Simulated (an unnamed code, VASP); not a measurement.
# Two plane-wave programs on ZnO

The input INCAR:

```
SYSTEM = ZnO
PREC     = Accurate       ! precision mode
ENCUT    = 520            ! plane-wave cutoff, eV
EDIFF    = 1E-6           ! SCF threshold, eV
ISMEAR   = 0              ! smearing method
SIGMA    = 0.05           ! smearing width, eV
LREAL    = .False.        ! projectors in reciprocal space
LASPH    = .True.         ! aspherical terms in the spheres
NELM     = 80             ! most SCF steps
ALGO     = Normal         ! electronic algorithm
ISIF     = 2              ! what is computed and relaxed
LWAVE    = .False.        ! write WAVECAR
LCHARG   = .False.        ! write CHGCAR
GGA      = PE             ! functional
IVDW     = 12             ! dispersion correction
NBANDS   = 26             ! bands
```

The input KPOINTS:

```
regular mesh
0
Gamma
  12 12 6
  0 0 0
```

The input POSCAR:

```
ZnO
1.0
    3.3110242054      0.0000000000      0.0000000000
   -1.6555121027      2.8674310745      0.0000000000
    0.0000000000      0.0000000000      6.0032290732
Zn O
2 2
Direct
    0.0000000000      0.0000000000      0.7500000000
    0.0000000000      0.0000000000      0.2500000000
    0.3333333333      0.6666666667      0.2500000000
    0.6666666667      0.3333333333      0.7500000000
```

Input for the unnamed code:

```yaml
crystal:
  lattice:
    - [3.3110242054, 0.0, 0.0]
    - [-1.6555121027, 2.8674310745, 0.0]
    - [0.0, 0.0, 6.0032290732]
  atoms:
    - { symbol: Zn, position: [0.0, 0.0, 0.75] }
    - { symbol: Zn, position: [0.0, 0.0, 0.25] }
    - { symbol: O, position: [0.3333333333, 0.6666666667, 0.25] }
    - { symbol: O, position: [0.6666666667, 0.3333333333, 0.75] }
basis:
  ecutwfc: 420
kpoints:
  mp_grid: { grid: [12, 12, 6] }
hamiltonian:
  xc: pbe
  dispersion: d3bj
scf:
  occupations: { method: gaussian, width: 0.05 }
output:
  forces: true
  stress: true
  eigenvalues: true
  write_density: true
  write_potential: true
  elf: true
  volumetric_format: npy
```

Alike in both runs: task single point; functional PBE; dispersion D3(BJ); k mesh 12 × 12 × 6; occupations gaussian, width 0.05 eV; no spin polarisation.

```csv
,VASP,unnamed code
version,VASP 6.6.1,unnamed code
potentials or method,"VASP PAW PBE potentials, release 64 (Zn, O)","scalar-relativistic, plane waves, PAW"
plane-wave cutoff (eV),520,420
valence electrons in the cell,36,36
```

```tsv
	VASP	unnamed code	unnamed code less VASP
gap on the k mesh at the Fermi level (eV)	0.64	0.64	-0.001
least direct gap on the mesh (eV)	0.64	0.64	-0.001
pressure (GPa)	-3.0	-3.9	-0.87
traceless stress, the component that is largest in VASP (GPa)	3.55	4.49	+0.937
```

Cost of the runs:

- unnamed code: 2.1 s of wall time on 1 thread of an AMD EPYC 9R45 (Zen 5), started by `dft run input.yaml --threads 1 --pin off --max-ram 2560MiB --backend cpu --events-out ev --progress --plain --runs-dir out`.

Each time is that of a single run on a host shared with other jobs, which can slow it. A run may also have computed things that aren't shown. The unnamed code was a development build.
